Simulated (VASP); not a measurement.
# In: single point with PBE

In:

```
CELL_PARAMETERS angstrom
2.62904 -4.43426 0.00000
2.62904 4.43426 0.00000
0.00000 0.00000 5.22022
ATOMIC_POSITIONS crystal
In 0.15793 0.84207 0.08091
In 0.65793 0.34207 0.41909
In 0.84207 0.15793 0.91909
In 0.34207 0.65793 0.58091
```

- Program: VASP 6.6.1
- Task: single point
- Functional: PBE
- Potentials or basis: VASP PAW PBE potentials, release 64 (In_d)
- Cutoff: 520 eV
- k mesh: 4 × 4 × 4
- Occupations: gaussian, width 0.1 eV
- Spin: no spin polarisation

```json
{
 "Pressure": "0.0 GPa",
 "Largest force": "0.006 eV/Å",
 "Band gap on the k mesh": "zero (bands 26 and 27 overlap by 1.14 eV)"
}
```

Forces in eV/Å, atoms in the order of the input:
```
In   0.000 -0.006  0.000
In   0.000 -0.006  0.000
In   0.000  0.006  0.000
In   0.000  0.006  0.000
```

Stress tensor (GPa, compression positive):
```
 0.03  0.00  0.00
 0.00 -0.05  0.00
 0.00  0.00 -0.04
```

Levels at points of the mesh, in eV from the Fermi level:
| k point | band 24 | band 25 | band 26 | band 27 | band 28 | band 29 |
| --- | --- | --- | --- | --- | --- | --- |
| (0.00, 0.00, 0.00) | -2.00 | -1.30 | -0.41 | 0.59 | 0.93 | 1.16 |
| (0.50, 0.00, 0.00) | -2.99 | -0.96 | -0.96 | 0.69 | 0.69 | 3.23 |
| (0.50, 0.50, 0.00) | -2.47 | -1.69 | -1.10 | 1.12 | 1.30 | 2.28 |
| (0.00, 0.00, 0.50) | -0.84 | 0.10 | 0.10 | 0.10 | 0.10 | 1.68 |
| (0.50, 0.00, 0.50) | -5.08 | -1.12 | -1.12 | 0.49 | 0.49 | 5.53 |
| (0.50, 0.50, 0.50) | -4.36 | -0.84 | -0.84 | -0.80 | -0.80 | 5.12 |

Wall time 32 s on 1 thread of Intel(R) Xeon(R) Platinum 8559C (Emerald Rapids), on a shared host, peak memory 0.25 GiB.

Caveat: spin-orbit coupling is left out, which moves the levels of the heavy elements.
